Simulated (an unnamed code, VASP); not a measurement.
**Hg: VASP beside the unnamed code**

The input INCAR:

```
PREC = Accurate
ENCUT = 520
EDIFF = 1E-6
ISMEAR = 0
SIGMA = 0.03
LREAL = False
LASPH = True
NELM = 80
ALGO = Normal
ISIF = 2
LWAVE = False
LCHARG = False
NBANDS = 12
```

File KPOINTS:

```
regular mesh
0
Gamma
  11 11 11
```

Contents of POSCAR:

```
Hg
1.0
    1.7463233735      1.0082402698      2.1478810803
   -1.7463233735      1.0082402698      2.1478810803
    0.0000000000     -2.0164805396      2.1478810803
Hg
1
Direct
    0.0000000000      1.0000000000      0.0000000000
```

Input for the unnamed code:

```yaml
crystal:
  lattice:
    - [1.7463233735, 1.0082402698, 2.1478810803]
    - [-1.7463233735, 1.0082402698, 2.1478810803]
    - [0.0, -2.0164805396, 2.1478810803]
  atoms:
    - { symbol: Hg, position: [0.0, 1.0, 0.0] }
hamiltonian:
  xc: lda
  pseudopotentials:
    kind: paw
    paw:
      Hg: "pseudopotentials/Hg.paw"
basis:
  ecutwfc: 420
  fft_grid_basis: typed
kpoints:
  mp_grid: { grid: [11, 11, 11], shift: [0, 0, 0] }
magnetization:
  spin_polarized: false
scf:
  occupations: { method: gaussian, width: 0.03 }
  lower_state_search: "off"
output:
  stress: true
```

Alike in both runs: task single point; functional LDA; k mesh 11 × 11 × 11; occupations gaussian, width 0.03 eV; no spin polarisation.

```csv
,VASP,unnamed code
version,VASP 6.6.1,unnamed code
potentials or method,"VASP PAW LDA potentials, release 64 (Hg), cutoff 520 eV","plane waves (420 eV) with PAW, scalar-relativistic"
valence electrons in the cell,12,20
```

|  | VASP | unnamed code | unnamed code less VASP |
| --- | --- | --- | --- |
| pressure (GPa) | 0.9 | 0.2 | -0.69 |
| traceless stress, the component that is largest in VASP (GPa) | 0.54 | 0.19 | -0.348 |

LDA's correlation is that of Perdew and Zunger in VASP and of Perdew and Wang (1992) in the unnamed code. VASP's potentials hold 12 valence electrons a cell and the unnamed code's 20, so a difference there can come from the potentials and not from the codes.

Spin-orbit coupling is off throughout.

Cost of the runs:

- unnamed code: 0.96 s of wall time on 2 threads of an Arm Neoverse V2, started by `dft run input.yaml --threads 2 --pin off --max-ram 5120MiB --backend cpu --events-out ev --progress --plain --runs-dir out`.

Each run was timed once on a shared host, so it is rough. A run may also have computed things that aren't shown. The unnamed code was a development build.
